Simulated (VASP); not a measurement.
# BeTe (P1) in VASP: single point with PBE

Aim: the single point of BeTe with PBE.

All numbers are computed with VASP 6.6.1; they aren't measurements. Logs are shortened: lines on timing, memory, paths and dates and some standing lists are left out, and cuts for length are marked.

## (1) The cell of the first run

The typed cell holds 16 atoms: a = 8.060 Å, b = 8.060 Å, c = 8.060 Å, α = 60.00°, β = 60.00°, γ = 60.00°.

## (2) Single point, PBE

The input, INCAR:

```
SYSTEM = BeTe
PREC = Accurate ; ENCUT = 520
EDIFF = 1E-6 ; ISMEAR = -1
SIGMA = 0.02 ; LREAL = Auto
LASPH = .TRUE. ; NELM = 60
ALGO = Normal ; ISIF = 2
LWAVE = .FALSE. ; LCHARG = .FALSE.
GGA = PE ; NBANDS = 46
```

The input, KPOINTS:

```
regular mesh
0
G
  2 2 2
  0 0 0
```

The input, POSCAR:

```
BeTe
1.0
    0.0000000000      5.6992190000      5.6992190000
    5.6992190000      0.0000000000      5.6992190000
    5.6992190000      5.6992190000      0.0000000000
Be Te
8 8
Direct
    0.0083118406     -0.0216096276      0.0063631526
    0.0008975791      0.0010677779      0.4955850091
    0.0046657270      0.4936688694     -0.0029421575
   -0.0075784068      0.4873480033      0.5147405285
    0.5016376805     -0.0061369812     -0.0051484247
    0.4992227005      0.0021349416      0.4982087019
    0.5056666536      0.4895807654      0.0096595691
    0.4912836303      0.5024255078      0.4929308735
    0.1256380918      0.1198548433      0.1238141577
    0.1230005374      0.1238450391      0.6316732170
    0.1297058422      0.6074502489      0.1348277720
    0.1116374893      0.6344106973      0.6179138756
    0.6400105874      0.1153655439      0.1158170093
    0.6296824179      0.1282493268      0.6214458507
    0.6324534116      0.6209339385      0.1196720989
    0.6155034576      0.6337115664      0.6210608857
```

Potentials or basis: VASP PAW PBE potentials, release 64 (Be, Te).

Launch:

```sh
cat potpaw_PBE.64/Be/POTCAR potpaw_PBE.64/Te/POTCAR > POTCAR
mpirun -np 1 vasp_std > vasp.out
```

OUTCAR:

```text
SYSTEM = BeTe
   PREC = Accurate
   ENCUT = 520
   EDIFF = 1E-6
   ISMEAR = -1
   LREAL = Auto
   LASPH = .TRUE.
   NELM = 60
   ISIF = 2
   GGA = PE

 ion  position               nearest neighbor table
   1  0.008  0.978  0.006-  13 2.43  11 2.44  10 2.47   9 2.48
   2  0.001  0.001  0.496-  12 2.41  14 2.44   9 2.45  10 2.51
   3  0.005  0.494  0.997-  15 2.45   9 2.46  11 2.48  12 2.50
   4  0.992  0.487  0.515-  10 2.39  12 2.44  16 2.49  11 2.50
   5  0.502  0.994  0.995-  15 2.45  14 2.46   9 2.47  13 2.51
   6  0.499  0.002  0.498-  16 2.43  10 2.48  14 2.50  13 2.52
[... 8 lines left out ...]
  15  0.632  0.621  0.120-   7 2.42   3 2.45   5 2.45   8 2.46
  16  0.616  0.634  0.621-   6 2.43   4 2.49   8 2.52   7 2.56

  LATTYP: Found a face centered cubic cell.
 ALAT       =    11.3984380000

  Lattice vectors:

 A1 = (   0.0000000000,   5.6992190000,   5.6992190000)
 A2 = (   5.6992190000,   0.0000000000,   5.6992190000)
 A3 = (   5.6992190000,   5.6992190000,   0.0000000000)

Analysis of symmetry for initial positions (statically):
=====================================================================
 Subroutine PRICEL returns:
 Original cell was already a primitive cell.

 Routine SETGRP: Setting up the symmetry group for a
 face centered cubic supercell.

 Subroutine GETGRP returns: Found  1 space group operations
 (whereof  1 operations were pure point group operations)
 out of a pool of 48 trial point group operations.

The static configuration has the point symmetry C_1 .

Analysis of symmetry for dynamics (positions and initial velocities):
=====================================================================
 Subroutine PRICEL returns:
 Original cell was already a primitive cell.

 Routine SETGRP: Setting up the symmetry group for a
 face centered cubic supercell.

 Subroutine GETGRP returns: Found  1 space group operations
 (whereof  1 operations were pure point group operations)
 out of a pool of 48 trial point group operations.

The dynamic configuration has the point symmetry C_1 .

 Subroutine INISYM returns: Found  1 space group operations
 (whereof  1 operations are pure point group operations),
 and found     1 'primitive' translations

----------------------------------------------------------------------------------------

                                     Primitive cell

  volume of cell :     370.2338

  direct lattice vectors                    reciprocal lattice vectors
     0.000000000  5.699219000  5.699219000    -0.087731319  0.087731319  0.087731319
     5.699219000  0.000000000  5.699219000     0.087731319 -0.087731319  0.087731319
     5.699219000  5.699219000  0.000000000     0.087731319  0.087731319 -0.087731319

  length of vectors
     8.059912805  8.059912805  8.059912805     0.151955102  0.151955102  0.151955102

  position of ions in fractional coordinates (direct lattice)
     0.008311841  0.978390372  0.006363153
     0.000897579  0.001067778  0.495585009
     0.004665727  0.493668869  0.997057842
     0.992421593  0.487348003  0.514740528
     0.501637680  0.993863019  0.994851575
     0.499222700  0.002134942  0.498208702
[... 8 lines left out ...]
     0.632453412  0.620933939  0.119672099
     0.615503458  0.633711566  0.621060886

  ion indices of the primitive-cell ions
   primitive index   ion index
                 1           1
                 2           2
                 3           3
                 4           4
                 5           5
                 6           6
[... 8 lines left out ...]
                15          15
                16          16

----------------------------------------------------------------------------------------

 KPOINTS: regular mesh

Automatic generation of k-mesh.
 Grid dimensions read from file:
 generate k-points for:    2    2    2

 Generating k-lattice:

  Cartesian coordinates                     Fractional coordinates (reciprocal lattice)
    -0.043865659  0.043865659  0.043865659     0.500000000  0.000000000  0.000000000
     0.043865659 -0.043865659  0.043865659     0.000000000  0.500000000  0.000000000
     0.043865659  0.043865659 -0.043865659     0.000000000  0.000000000  0.500000000

  Length of vectors
     0.075977551  0.075977551  0.075977551

  Shift w.r.t. Gamma in fractional coordinates (k-lattice)
     0.000000000  0.000000000  0.000000000

 Subroutine IBZKPT returns following result:
 ===========================================

 Found      8 irreducible k-points:

 Following reciprocal coordinates:
            Coordinates               Weight
  0.000000  0.000000  0.000000      1.000000
  0.500000  0.000000  0.000000      1.000000
  0.000000  0.500000  0.000000      1.000000
  0.000000  0.000000  0.500000      1.000000
  0.500000  0.500000  0.500000      1.000000
  0.500000  0.500000  0.000000      1.000000
  0.000000  0.500000  0.500000      1.000000
  0.500000  0.000000  0.500000      1.000000
   k-points           NKPTS =      8   k-points in BZ     NKDIM =      8   number of bands    NBANDS=     46
   number of dos      NEDOS =    301   number of ions     NIONS =     16
   total plane-waves  NPLWV = 216000
   dimension x,y,z NGX =    60 NGY =   60 NGZ =   60
   dimension x,y,z NGXF=   120 NGYF=  120 NGZF=  120
   ions per type =               8   8
   NGX,Y,Z   is equivalent  to a cutoff of  12.38, 12.38, 12.38 a.u.
   NGXF,Y,Z  is equivalent  to a cutoff of  24.75, 24.75, 24.75 a.u.
 SYSTEM =  BeTe
   PREC   = accura    normal or accurate (medium, high low for compatibility)
   ISTART =      0    job   : 0-new  1-cont  2-samecut
   ICHARG =      2    charge: 1-file 2-atom 10-const
   ISPIN  =      1    spin polarized calculation?
   LNONCOLLINEAR =      F non collinear calculations
   LSORBIT =      F    spin-orbit coupling
   LASPH  =      T    aspherical Exc in radial PAW
   ENCUT  =  520.0 eV  38.22 Ry    6.18 a.u.  14.99 14.99 14.99*2*pi/ulx,y,z
   NELM   =     60;   NELMIN=  2; NELMDL= -5     # of ELM steps
   EDIFF  = 0.1E-05   stopping-criterion for ELM
   LREAL  =      T    real-space projection
   EDIFFG = 0.1E-04   stopping-criterion for IOM
   NSW    =      0    number of steps for IOM
   IBRION =     -1    ionic relax: 0-MD 1-quasi-New 2-CG
   NFREE  =      0    steps in history (QN), initial steepest desc. (CG)
   ISIF   =      2    stress and relaxation
   ISYM   =      2    0-nonsym 1-usesym 2-fastsym
   POTIM  = 0.5000    time-step for ionic-motion
   TEBEG  =    0.0;   TEEND  =   0.0 temperature during run
   PSTRESS=    0.0 pullay stress
   NELECT =      64.0000    total number of electrons
   NUPDOWN=      -1.0000    fix difference up-down
   EMIN   =  10.00;   EMAX   =-10.00  energy-range for DOS
   EFERMI =   0.00;   METHOD = LEGACY
   ISMEAR =    -1;   SIGMA  =   0.02  broadening in eV -4-tet -1-fermi 0-gaus
   EFERMI_NEDOS =   21; number of points for ismear=-14 and -15
   IALGO  =     38    algorithm
   IMIX   =      4    mixing-type and parameters
     AMIX     =   0.40;   BMIX     =  1.00
     AMIX_MAG =   1.60;   BMIX_MAG =  1.00
  volume/ion in A,a.u.               =      23.14       156.15
  Fermi-wavevector in a.u.,A,eV,Ry     =   0.911961  1.723356 11.315590  0.831672
  Thomas-Fermi vector in A             =   2.036301
   LORBIT       =      0    0 simple, 1 ext, 2 COOP (PROOUT), +10 PAW based schemes
   GGA     = PE    functional components
   LHFCALC =     F    Hartree Fock is set to
   AEXX    =    0.0000 exact exchange contribution
   IVDW    =     0    specifies the selected vdW correction
   LEPSILON=     F    determine dielectric tensor
   LRPA    =     F    only Hartree local field effects (RPA)
 non-spin polarized calculation
  energy-cutoff  :      520.00
  volume of cell :      370.23
 maximum number of plane-waves:     10002
 NGX is ok and might be reduce to    60
   NGX = 29   NGY = 29   NGZ = 29

 number of electron      63.9999999 magnetization

 Free energy of the ion-electron system (eV)
  ---------------------------------------------------
  ext. energy  EPLUGINS =         0.00000000
  ---------------------------------------------------
  free energy    TOTEN  =       -60.21479385 eV

  energy without entropy =      -60.21479385  energy(sigma->0) =      -60.21479385

 E-fermi :   5.2664     XC(G=0):  -8.9029

 val. band max:        4.8246806216   @ k =   0.0000   0.0000   0.0000
 cond. band min:       6.7055700453   @ k =   0.0000   0.0000   0.0000
 fundamental gap:      1.8808894236
 Fermi energy:         5.2663677845

 k-point     1 :       0.0000    0.0000    0.0000
  band No.  band energies     occupation
      1      -7.3466      2.00000
      2      -6.1527      2.00000
      3      -6.0804      2.00000
      4      -6.0719      2.00000
      5      -6.0354      2.00000
      6      -5.6643      2.00000
[... 36 lines left out ...]
     43       8.2699      0.00000
     44       8.3046      0.00000

 k-point     2 :       0.5000    0.0000    0.0000
  band No.  band energies     occupation
      1      -6.8719      2.00000
      2      -6.7699      2.00000
      3      -5.9535      2.00000
      4      -5.9395      2.00000
      5      -5.9231      2.00000
      6      -5.8760      2.00000
[... 36 lines left out ...]
     43       9.2373      0.00000
     44       9.3444      0.00000

 k-point     3 :       0.0000    0.5000    0.0000
  band No.  band energies     occupation
      1      -6.8362      2.00000
      2      -6.8077      2.00000
      3      -5.9821      2.00000
      4      -5.9142      2.00000
      5      -5.9002      2.00000
      6      -5.8923      2.00000
[... 224 lines left out ...]
     43      10.0767      0.00000
     44      10.1035      0.00000

 k-point     8 :       0.5000    0.0000    0.5000
  band No.  band energies     occupation
      1      -6.6812      2.00000
      2      -6.6155      2.00000
      3      -6.2154      2.00000
      4      -6.1491      2.00000
      5      -6.1200      2.00000
      6      -6.0837      2.00000
[... 36 lines left out ...]
     43      10.0725      0.00000
     44      10.1180      0.00000
 [bands above 44 left out]

------------------------ aborting loop because EDIFF is reached ----------------------------------------

  FORCE on cell =-STRESS in cart. coord.  units (eV):
  Direction    XX          YY          ZZ          XY          YZ          ZX
  --------------------------------------------------------------------------------------
  -------------------------------------------------------------------------------------
  Total       -0.9772578     -1.0804602     -0.9286018     -0.7526462     -0.3089764      0.4448446
  in kB       -4.2290587     -4.6756641     -4.0185009     -3.2570573     -1.3370876      1.9250538
  external PRESSURE =      -4.3077412 kB  Pullay stress =       0.0000000 kB

 VOLUME and BASIS-vectors are now :
 -----------------------------------------------------------------------------
  energy-cutoff  :      520.00
  volume of cell :      370.23
      direct lattice vectors                 reciprocal lattice vectors
     0.000000000  5.699219000  5.699219000    -0.087731319  0.087731319  0.087731319
     5.699219000  0.000000000  5.699219000     0.087731319 -0.087731319  0.087731319
     5.699219000  5.699219000  0.000000000     0.087731319  0.087731319 -0.087731319

 POSITION                                       TOTAL-FORCE (eV/Angst)
 -----------------------------------------------------------------------------------
      5.61233      0.08364      5.62343         0.085989     -0.037841      0.201804
      2.83053      2.82956      0.01120         0.208709      0.010718      0.156309
      8.49598      5.70904      2.84012        -0.012855     -0.011070      0.129308
      5.71112      8.58965      8.43353         0.136082     -0.500151      0.238586
     11.33412      8.52882      8.52319         0.167334      0.089156      0.172441
      2.85157      5.68458      2.85735        -0.030526     -0.050499      0.232619
[... 8 lines left out ...]
      4.22088      4.28653      7.14333         0.158601     -0.013692     -0.123756
      7.15122      7.04745      7.11955        -0.139324      0.341208     -0.423245
 -----------------------------------------------------------------------------------
    total drift:                                0.022329      0.002431     -0.005952

  FREE ENERGIE OF THE ION-ELECTRON SYSTEM (eV)
  ---------------------------------------------------
  free  energy   TOTEN  =       -60.2147938476 eV

  energy  without entropy=      -60.2147938475  energy(sigma->0) =      -60.21479385
```

Wall time 3.5 min (1 thread of Intel Xeon Platinum 8488C (Sapphire Rapids), shared host); peak memory 0.5 GiB.

Results:

```yaml
Free_energy: -60.2148 eV
Pressure: -0.4 GPa
Largest_force: 0.695 eV/Å
Band_gap_on_the_k_mesh: 1.88 eV
```

Forces on the atoms (eV/Å):
```
Be   0.086 -0.038  0.202
Be   0.209  0.011  0.156
Be  -0.013 -0.011  0.129
Be   0.136 -0.500  0.239
Be   0.167  0.089  0.172
Be  -0.031 -0.050  0.233
Be  -0.325 -0.406  0.081
Be   0.245  0.184  0.133
Te  -0.149  0.061  0.126
Te  -0.452  0.130 -0.184
Te  -0.092 -0.017 -0.003
Te  -0.177  0.669 -0.054
Te   0.390 -0.115 -0.420
Te  -0.014 -0.334 -0.263
Te   0.159 -0.014 -0.124
Te  -0.139  0.341 -0.423
```

Caveat: the k points lie up to 0.48 Å⁻¹ apart; the atoms stand as in a frame of molecular dynamics; spin-orbit coupling is left out, which moves the levels of the heavy elements.
